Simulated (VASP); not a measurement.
AlGeO2: single point with r2SCAN

The system is AlGeO2.

```
CELL_PARAMETERS angstrom
0.00000 3.93483 3.93483
3.93483 0.00000 3.93483
3.93483 3.93483 0.00000
ATOMIC_POSITIONS crystal
O 0.12500 0.12500 0.12500
O 0.62500 0.12500 0.12500
O 0.12500 0.12500 0.62500
O 0.12500 0.62500 0.12500
Al 0.00000 0.00000 0.00000
Al 0.25000 0.25000 0.25000
Ge 0.50000 0.50000 0.50000
Ge 0.75000 0.75000 0.75000
```

| Property | Result |
| --- | --- |
| Program | VASP 6.6.1 |
| Task | single point |
| Functional | r2SCAN |
| Potentials or basis | VASP PAW PBE potentials, release 64 (O, Al, Ge_d) |
| Cutoff | 660 eV |
| k mesh | 8 × 8 × 8 |
| Occupations | methfessel-paxton, width 0.0556 eV |
| Spin | no spin polarisation |
| Dipole correction | no |
| Further INCAR settings | ALGO = Normal; EDIFF = 1e-06; NBANDS = 39 |

The pressure is -0.1 GPa and the band gap on the k mesh is zero (bands 29 and 30 overlap by 0.91 eV).

Levels at points of the mesh, in eV from the Fermi level:
| k point | band 26 | band 27 | band 28 | band 29 | band 30 | band 31 | band 32 | band 33 |
| --- | --- | --- | --- | --- | --- | --- | --- | --- |
| (0.00, 0.00, 0.00) | -1.21 | -1.21 | -1.21 | -0.50 | -0.50 | -0.50 | 3.02 | 3.02 |
| (0.50, 0.00, 0.00) | -1.97 | -1.97 | -1.20 | -0.28 | 0.42 | 0.42 | 2.85 | 2.85 |
| (0.50, 0.50, 0.00) | -2.40 | -1.70 | -1.70 | 0.41 | 0.41 | 1.33 | 1.33 | 2.90 |

It took 18 min on 1 thread of Oxide Virtual Turin-like Processor (shared host), peak memory 0.43 GiB.

Caveat: the PAW data sets were made with another functional, which shifts forces and pressure a little.
